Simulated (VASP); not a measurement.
# CdS (P1) in VASP: electric field gradients with LDA

Aim: the electric field gradients of CdS with LDA.

Everything below comes from runs of VASP 6.6.1. Logs are shortened: lines on timing, memory, paths and dates and some standing lists are left out, and cuts for length are marked.

## 1. The cell of the first run

The typed cell holds 4 atoms: a = 4.135 Å, b = 4.171 Å, c = 6.750 Å, α = 90.41°, β = 91.14°, γ = 120.85°.

## 2. Electric field gradients, LDA (equal xy, yz and zx shear strains of -2 %)

File INCAR:

```
SYSTEM = CdS
  ALGO = Normal
  EDIFF = 1E-8
  ENCUT = 400
  GGA_COMPAT = .False.
  ISIF = 2
  ISMEAR = -1
  LASPH = .True.
  LCHARG = .False.
  LEFG = .True.
  LREAL = .False.
  LWAVE = .False.
  NBANDS = 26
  NELM = 120
  PREC = Accurate
  SIGMA = 0.02
```

File KPOINTS:

```
k-points
0
Gamma
  8 8 4
  0 0 0
```

File POSCAR:

```
CdS
1.0
    4.1347992034     -0.0413479920     -0.0413479920
   -2.1032080132      3.6015151457     -0.0151344155
   -0.0674900000     -0.0674900000      6.7490000000
Cd S
2 2
Direct
    0.3333333333      0.6666666667      0.0000000000
    0.6666666667      0.3333333333      0.5000000000
    0.3333333333      0.6666666667      0.3850000000
    0.6666666667      0.3333333333      0.8850000000
```

Potentials or basis: VASP PAW LDA potentials, release 64 (Cd, S).

Run with:

```bash
$ cat potpaw_LDA.64/Cd/POTCAR potpaw_LDA.64/S/POTCAR > POTCAR
$ mpirun -np 1 vasp_std > vasp.out
```

OUTCAR:

```text
SYSTEM = CdS
   EDIFF = 1E-8
   ENCUT = 400
   ISIF = 2
   ISMEAR = -1
   LASPH = .True.
   LREAL = .False.
   NELM = 120
   PREC = Accurate

 ion  position               nearest neighbor table
   1  0.333  0.667  0.000-   4 2.47   4 2.53   4 2.54   3 2.60
   2  0.667  0.333  0.500-   3 2.50   3 2.51   3 2.52   4 2.60
   3  0.333  0.667  0.385-   2 2.50   2 2.51   2 2.52   1 2.60
   4  0.667  0.333  0.885-   1 2.47   1 2.53   1 2.54   2 2.60

  LATTYP: Found a triclinic cell.
 ALAT       =     4.0994320569
 B/A-ratio  =     1.0087281861
 C/A-ratio  =     1.6464902388
 COS(alpha) =     0.0198960208
 COS(beta)  =     0.0274156886
 COS(gamma) =     0.4869832429

  Lattice vectors:

 A1 = (   2.0315911902,   3.5601671537,  -0.0564824075)
 A2 = (   4.1347992034,  -0.0413479920,  -0.0413479920)
 A3 = (   0.0674900000,   0.0674900000,  -6.7490000000)

Analysis of symmetry for initial positions (statically):
=====================================================================
 Subroutine PRICEL returns:
 Original cell was already a primitive cell.

 Routine SETGRP: Setting up the symmetry group for a
 triclinic supercell.

 Subroutine GETGRP returns: Found  1 space group operations
 (whereof  1 operations were pure point group operations)
 out of a pool of  2 trial point group operations.

The static configuration has the point symmetry C_1 .

Analysis of symmetry for dynamics (positions and initial velocities):
=====================================================================
 Subroutine PRICEL returns:
 Original cell was already a primitive cell.

 Routine SETGRP: Setting up the symmetry group for a
 triclinic supercell.

 Subroutine GETGRP returns: Found  1 space group operations
 (whereof  1 operations were pure point group operations)
 out of a pool of  2 trial point group operations.

The dynamic configuration has the point symmetry C_1 .

 Subroutine INISYM returns: Found  1 space group operations
 (whereof  1 operations are pure point group operations),
 and found     1 'primitive' translations

[... 139 lines left out ...]
  ext. energy  EPLUGINS =         0.00000000
  ---------------------------------------------------
  free energy    TOTEN  =       -14.75893847 eV

  energy without entropy =      -14.75893847  energy(sigma->0) =      -14.75893847

 E-fermi :   1.5507     XC(G=0):  -9.5493

 val. band max:        1.1095082832   @ k =   0.0000   0.0000   0.0000
 cond. band min:       2.0286136216   @ k =   0.0000   0.0000   0.0000
 fundamental gap:      0.9191053384
 Fermi energy:         1.5506701701

 k-point     1 :       0.0000    0.0000    0.0000
  band No.  band energies     occupation
      1     -11.2577      2.00000
      2     -10.8295      2.00000
      3      -6.6955      2.00000
      4      -6.6847      2.00000
      5      -6.6280      2.00000
      6      -6.6186      2.00000
[... 685 lines left out ...]
     25       9.7248      0.00000
     26       9.9877      0.00000

 [... further k-points ...]

------------------------ aborting loop because EDIFF is reached ----------------------------------------

  FORCE on cell =-STRESS in cart. coord.  units (eV):
  Direction    XX          YY          ZZ          XY          YZ          ZX
  --------------------------------------------------------------------------------------
  -------------------------------------------------------------------------------------
  Total       -1.2298491     -1.2438378     -2.4457457      0.5367855      0.3133488      0.3138782
  in kB      -19.7248941    -19.9492512    -39.2260114      8.6092166      5.0256344      5.0341249
  external PRESSURE =     -26.3000522 kB  Pullay stress =       0.0000000 kB

 VOLUME and BASIS-vectors are now :
 -----------------------------------------------------------------------------
  energy-cutoff  :      400.00
  volume of cell :       99.90
      direct lattice vectors                 reciprocal lattice vectors
     4.134799203 -0.041347992 -0.041347992     0.243309290  0.142103631  0.003854129
    -2.103208013  3.601515146 -0.015134415     0.002821418  0.279320422  0.002821418
    -0.067490000 -0.067490000  6.749000000     0.001496970  0.001496970  0.148200039

 POSITION                                       TOTAL-FORCE (eV/Angst)
 -----------------------------------------------------------------------------------
     -0.02387      2.38723     -0.02387         0.200005      0.083839      0.254494
      2.02172      1.13919      3.34189        -0.039502      0.075758      0.248036
     -0.04986      2.36124      2.57449         0.063298     -0.075893     -0.246311
      1.99573      1.11321      5.94025        -0.223801     -0.083703     -0.256220
 -----------------------------------------------------------------------------------
    total drift:                                0.000188      0.000134     -0.000167

  FREE ENERGIE OF THE ION-ELECTRON SYSTEM (eV)
  ---------------------------------------------------
  free  energy   TOTEN  =       -14.7589384651 eV

  energy  without entropy=      -14.7589384651  energy(sigma->0) =      -14.75893847

 Electric field gradients (V/A^2)
---------------------------------------------------------------------
 ion       V_xx      V_yy      V_zz      V_xy      V_xz      V_yz
---------------------------------------------------------------------
   1     -25.550   -10.519    36.070   -13.742    -7.317    -0.124
   2     -10.504   -25.244    35.748     1.142     7.227     0.044
   3       3.107     4.047    -7.155    -3.372    -4.290    -2.994
   4       4.145     2.930    -7.075    -2.296    -1.715    -3.006
---------------------------------------------------------------------

 Electric field gradients after diagonalization (V/A^2)
 (convention: |V_zz| > |V_xx| > |V_yy|)
----------------------------------------------------------------------
 ion       V_xx      V_yy      V_zz     asymmetry (V_yy - V_xx)/ V_zz
----------------------------------------------------------------------
   1     -34.276    -2.700    36.975       0.854
   2     -25.337   -11.516    36.852       0.375
   3       7.013     2.855    -9.868       0.421
   4       5.934     2.395    -8.329       0.425
----------------------------------------------------------------------

           NMR quadrupolar parameters

 Cq : quadrupolar parameter    Cq=e*Q*V_zz/h
 eta: asymmetry parameters     (V_yy - V_xx)/ V_zz
 Q  : nuclear electric quadrupole moment in mb (millibarn)
----------------------------------------------------------------------
 ion       Cq(MHz)       eta       Q (mb)
----------------------------------------------------------------------
   1       0.089       0.854       1.000
   2       0.089       0.375       1.000
   3      -0.024       0.421       1.000
   4      -0.020       0.425       1.000
----------------------------------------------------------------------
```

It took 7 min on 1 thread of Oxide Virtual Turin-like, shared host; peak memory 0.27 GiB.

Results:

| Item | Value |
| --- | --- |
| Free energy | -14.7589 eV |
| Pressure | -2.6 GPa |
| Largest force | 0.350 eV/Å |
| Band gap on the k mesh | 0.92 eV |
| Largest electric field gradient by atom | Cd +37.0, +36.9; S -9.9, -8.3 V/Å² |

Forces in eV/Å, atoms in the order of the input:
```
Cd   0.200  0.084  0.254
Cd  -0.040  0.076  0.248
S    0.063 -0.076 -0.246
S   -0.224 -0.084 -0.256
```

Electric field gradients, principal values (V/Å²):
```
atom    least   middle  greatest (by size)
1 Cd   -2.700  -34.276              36.975
2 Cd  -11.516  -25.337              36.852
 3 S    2.855    7.013              -9.868
 4 S    2.395    5.934              -8.329
```

Caveat: the cell differs from its parent crystal (equal xy, yz and zx shear strains of -2 %); without QUAD_EFG the Cq values of the log hold for a quadrupole moment of 1 mb, not for the nuclei.
